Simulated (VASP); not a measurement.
Input of a VASP 6.6.1 run:

File INCAR:

```
SYSTEM = Ga12P12H2N
ALGO = Normal
EDIFF = 1E-6
ENCUT = 520
GGA = PE
GGA_COMPAT = .FALSE.
ISIF = 2
ISMEAR = -1
IVDW = 12
LASPH = .TRUE.
LCHARG = .FALSE.
LREAL = .FALSE.
LWAVE = .FALSE.
NBANDS = 130
NELM = 120
NELMDL = -8
PREC = Accurate
SIGMA = 0.15
```

File KPOINTS:

```
k-points
0
G
  2 2 1
  0 0 0
```

Contents of POSCAR:

```
Ga12P12H2N
1.0
    7.7097620000      0.0000000000      0.0000000000
    3.8548810000      6.6768500000      0.0000000000
    0.0000000000      0.0000000000     20.0818690000
Ga P N H
12 12 1 2
Direct
    0.0000000000      0.0000000000      0.0497961619
   -0.0000033809      0.4999962557      0.0497961619
    0.5000024644      0.0000000000      0.0497961619
    0.4999990835      0.4999962557      0.0497961619
    0.6657406429      0.6654934587      0.2119723020
    0.6659068325      0.1677138171      0.2123706713
    0.1679604084      0.6661075208      0.2110361341
    0.1651872618      0.1669949153      0.2115141773
    0.3417146133      0.3263814523      0.3694128271
    0.3393143551      0.8312752271      0.3687405789
    0.8226809284      0.3327017980      0.3665893847
    0.8232876917      0.8380149322      0.3710461412
    0.1666620376      0.1666654186      0.0889807617
    0.1666716273      0.6666616743      0.0889807617
    0.6666645020      0.1666654186      0.0889807617
    0.6666740917      0.6666616743      0.0889807617
    0.8361797374      0.8291185215      0.2519934773
    0.8324493413      0.3338400593      0.2494040769
    0.3315666911      0.8346301025      0.2505294701
    0.3298844358      0.3345290069      0.2510871872
    0.4948067656      0.5029617260      0.4067898262
    0.4979800704      0.9991987239      0.4076164425
    1.0022769668      0.4916839528      0.4082886907
    1.0037593257      0.9913806660      0.4040360984
    0.9835278226      0.3249736028      0.4473438204
    0.8790107902      0.3672839737      0.4854777212
    1.0959999342      0.1879179553      0.4646031702
```

Potentials or basis: VASP PAW PBE potentials, release 64 (Ga_d, P, N, H).

Command:

```console
$ cat potpaw_PBE.64/Ga_d/POTCAR potpaw_PBE.64/P/POTCAR potpaw_PBE.64/N/POTCAR potpaw_PBE.64/H/POTCAR > POTCAR
$ mpirun -np 1 vasp_std > vasp.out
```

Q: What does it give for the dispersion energy per atom?

A: -0.225 eV.

Q: What does it give for the largest force?

A: 7.040 eV/Å.

Q: Estimate the band gap on the k mesh.

A: Zero (an odd number of electrons rules out a gap without spin polarisation).

Forces on the atoms (eV/Å):
```
Ga   0.033  0.004  0.387
Ga  -0.012 -0.001  0.416
Ga  -0.012 -0.006  0.391
Ga   0.024  0.032  0.374
Ga   0.012  0.279 -0.001
Ga  -0.268 -0.168  0.114
Ga   0.013  0.013  0.161
Ga   0.120 -0.093  0.014
Ga   0.179 -0.015 -0.020
Ga  -0.191 -0.027  0.012
Ga  -1.775 -0.612 -1.221
Ga  -0.057  0.593  0.239
P   -0.019  0.012 -0.272
P   -0.017 -0.005 -0.261
P    0.006 -0.022 -0.072
P    0.012 -0.036 -0.237
P   -0.115 -0.136 -0.541
P    0.230 -0.013 -0.630
P    0.049 -0.056 -0.705
P    0.067 -0.035 -0.627
P    0.329 -0.046  0.464
P   -0.246  0.041  0.590
P    4.171  3.750 -3.717
P   -0.554 -0.694 -0.001
N   -2.610 -2.800  5.908
H   -0.023  0.131 -0.331
H    0.655 -0.090 -0.432
```

Caveat: the k points lie up to 0.47 Å⁻¹ apart, too coarse for converged energies and pressures of a metal; there is no dipole correction, which matters where the two faces differ; an odd number of electrons without spin polarisation forces a metal; a magnetic or distorted state may lie lower.

The PBE+D3(BJ) single point behind this (27 atoms in its input) took 83 min (wall time) on one MPI rank of Intel Xeon 8259CL. The host was shared with other jobs, which can slow a run.
